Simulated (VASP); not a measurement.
CaAl2Cu2:

```xyz
5
Lattice="0.0000 4.0794 0.0000 4.0794 0.0000 0.0000 2.0397 2.0397 -4.9480" Properties=species:S:1:pos:R:3 pbc="T T T"
Cu    4.0794    2.0397   -2.4740
Cu    2.0397    4.0794   -2.4740
Al    2.0397    2.0397   -1.2756
Al    4.0794    4.0794   -3.6724
Ca    0.0000    0.0000    0.0000
```

| Item | Value |
| --- | --- |
| Program | VASP 6.6.1 |
| Task | relaxation of cell and atoms |
| Functional | r2SCAN |
| Potentials or basis | VASP PAW PBE potentials, release 64 (Cu, Al, Ca_sv) |
| Cutoff | 600 eV |
| k mesh | 6 × 6 × 6 |
| Occupations | fermi-dirac, width 0.0226 eV |
| Spin | no spin polarisation |

At the start: pressure 9.0 GPa; volume 16.47 Å³/atom.

Question: How do energy, volume and symmetry change on relaxing?

Answer: Over 11 steps the energy falls by 48.2 meV/atom and the volume is 18.25 Å³/atom (+10.8 %); space group I4/mmm (No. 139, to 0.1 Å) before and after.

The path:
```csv
step,energy change (eV),largest force (eV/Å),pressure (GPa),volume (Å³)
1,0.0000,0.1358,8.99,82.34
2,-0.2006,0.3672,-2.36,93.85
3,-0.2224,0.3203,-0.07,90.84
4,-0.2318,0.1820,-0.06,90.94
5,-0.2379,0.0200,0.06,91.09
6,-0.2380,0.0425,0.09,91.12
7,-0.2380,0.0534,0.09,91.13
8,-0.2395,0.0129,-0.07,91.33
9,-0.2404,0.0220,-0.24,91.55
10,-0.2405,0.0340,-0.31,91.63
11,-0.2411,0.0280,0.03,91.24
```

Final structure:
```xyz
5
Lattice="0.0000 4.2824 0.0000 4.2824 0.0000 0.0000 2.1412 2.1412 -4.9752" Properties=species:S:1:pos:R:3 pbc="T T T"
Cu    4.2824    2.1412   -2.4876
Cu    2.1412    4.2824   -2.4876
Al    2.1412    2.1412   -1.3293
Al    4.2824    4.2824   -3.6459
Ca    0.0000    0.0000    0.0000
```

Caveat: the PAW data sets were made with another functional, which shifts forces and pressure a little.

Time and hardware: the r2SCAN cell relaxation behind this (5 atoms in its input) took 45 min on one MPI rank of Intel Xeon 6975P-C (Granite Rapids). Command: `mpirun -np 1 vasp_std > vasp.out`. The host was shared with other jobs, which can slow a run.
